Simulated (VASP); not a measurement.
Runs of VASP 6.6.1 on HfSi. The structure is that of space group Pm-3m (No. 221), or close to it. The cells are those of the table. 

```csv
level,cell,k mesh,cutoff (eV),smearing,gap on the mesh (eV),pressure (GPa)
r2SCAN,"a = 3.346 Å, 2 atoms",10 × 10 × 10,550,gaussian 0.05 eV,none,(a)
r2SCAN,"a = 3.273 Å, 2 atoms",10 × 10 × 10,550,gaussian 0.05 eV,none,-0.6
r2SCAN,"a = 3.249 Å, 2 atoms",10 × 10 × 10,550,gaussian 0.05 eV,none,2.5
r2SCAN,"a = 3.271 Å, 2 atoms",10 × 10 × 10,550,gaussian 0.05 eV,none,-0.3
r2SCAN,"a = 3.271 Å, 2 atoms",10 × 10 × 10,550,methfessel-paxton 0.15 eV,none,-0.3
PBE,"a = 3.285 Å, 2 atoms",6 × 6 × 6,500,gaussian 0.05 eV,none,-0.5
```

Alike in all rows: task single point; potentials or basis VASP PAW PBE potentials, release 64 (Hf_pv, Si); no spin polarisation.

Fill in the values left out.

(a) -8.2.

Caveats: spin-orbit coupling is left out, which moves the levels of the heavy elements; the PAW data sets were made with another functional, which shifts forces and pressure a little (at least some runs); the cell stands under tension (at least some runs).

A k mesh can miss the band edges, and the runs leave out spin-orbit coupling on Hf.

A gap of «none» marks levels without a gap at the run's occupations.

Wall times with 2 atoms in the input: PBE single point, 7.3 s; r2SCAN single point (5 runs), 58 s to 2.7 min each. They ran on one MPI rank of Intel Xeon (Emerald Rapids) or Intel Xeon 8481C. Launch command: `mpirun -np 1 vasp_std > vasp.out`. This isn't a like-for-like benchmark. The hosts were shared with other jobs.
